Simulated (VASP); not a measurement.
Input of a VASP 6.6.1 run:

Contents of INCAR:

```
SYSTEM = Pb
  PREC = Accurate
  ENCUT = 520
  EDIFF = 1E-6
  ISMEAR = -1
  SIGMA = 0.1
  LREAL = .FALSE.
  LASPH = .TRUE.
  NELM = 100
  ALGO = Normal
  ISIF = 2
  LWAVE = .FALSE.
  LCHARG = .FALSE.
  GGA = PS
  NBANDS = 36
```

KPOINTS

```
regular mesh
0
G
  12 12 4
  0 0 0
```

File POSCAR:

```
Pb
1.0
    3.5820950669      0.0000000000      0.0000000000
   -1.7910475335      3.1021853267      0.0000000000
    0.0000000000      0.0000000000     11.6275197484
Pb
4
Direct
    1.0000000000      1.0000000000      0.0000000000
    1.0000000000      1.0000000000      0.5000000000
    0.3333333333      0.6666666667      0.2500000000
    0.6666666667      0.3333333333      0.7500000000
```

Potentials or basis: VASP PAW PBE potentials, release 64 (Pb_d).

Run with:

```console
$ cat potpaw_PBE.64/Pb_d/POTCAR > POTCAR
$ mpirun -np 1 vasp_std > vasp.out
```

Q: Predict the pressure.

A: -3.0 GPa.

Q: What does it give for the band gap on the k mesh?

A: Zero (bands 28 and 29 overlap by 7.16 eV).

Stress tensor (GPa, compression positive):
```
-3.07  0.00  0.00
 0.00 -3.07  0.00
 0.00  0.00 -2.85
```

Caveat: the PAW data sets were made with another functional, which shifts forces and pressure a little; spin-orbit coupling is left out, which moves the levels of the heavy elements.

Time and hardware: the PBEsol single point behind this (4 atoms in its input) took 1.8 min (wall time) on one MPI rank of Intel Xeon Platinum 8488C (Sapphire Rapids). The host was shared with other jobs, which can slow a run.
